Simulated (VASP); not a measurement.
Runs of VASP 6.6.1 on Eu. The structure is that of space group Im-3m (No. 229), or close to it. The cells are those of the table. 

```tsv
cell	gap on the mesh (eV)	pressure (GPa)	moment (μB)
a = 3.989 Å, angles 109.5°, 1 atom	none	-1.1	0.00
a = 4.041 Å, angles 109.5°, 1 atom	none	(b)	0.00
a = 4.067 Å, angles 109.5°, 1 atom	none	-1.6	0.00
a = 4.015 Å, angles 109.5°, 1 atom	none	-1.3	0.00
a = 3.962 Å, angles 109.5°, 1 atom	none	(a)	0.00
```

Alike in all rows: task single point; level PBE; potentials or basis VASP PAW PBE potentials, release 64 (Eu_2), 4f in core; spin collinear, ferromagnetic start; k mesh 8 × 8 × 8; cutoff (eV) 520; smearing gaussian 0.1 eV.

Estimate the missing entries.

(a) -0.9; (b) -1.4.

Caveats: the moments typed at the start vanished in this run; spin-orbit coupling is left out, which moves the levels of the heavy elements; the 4f electrons are frozen in the core, so they carry no moment and show no levels.

A k mesh can miss the band edges, and the runs leave out spin-orbit coupling on Eu.

A gap of «none» marks levels without a gap at the run's occupations.

Run times: 5 timed runs behind this (PBE single point) took 35 to 40 s of wall time each (median 38 s), on one MPI rank of Intel Xeon Platinum 8259CL (Skylake/Cascade Lake). Launch command: `mpirun -np 1 vasp_std > vasp.out`. The hosts were shared with other jobs.
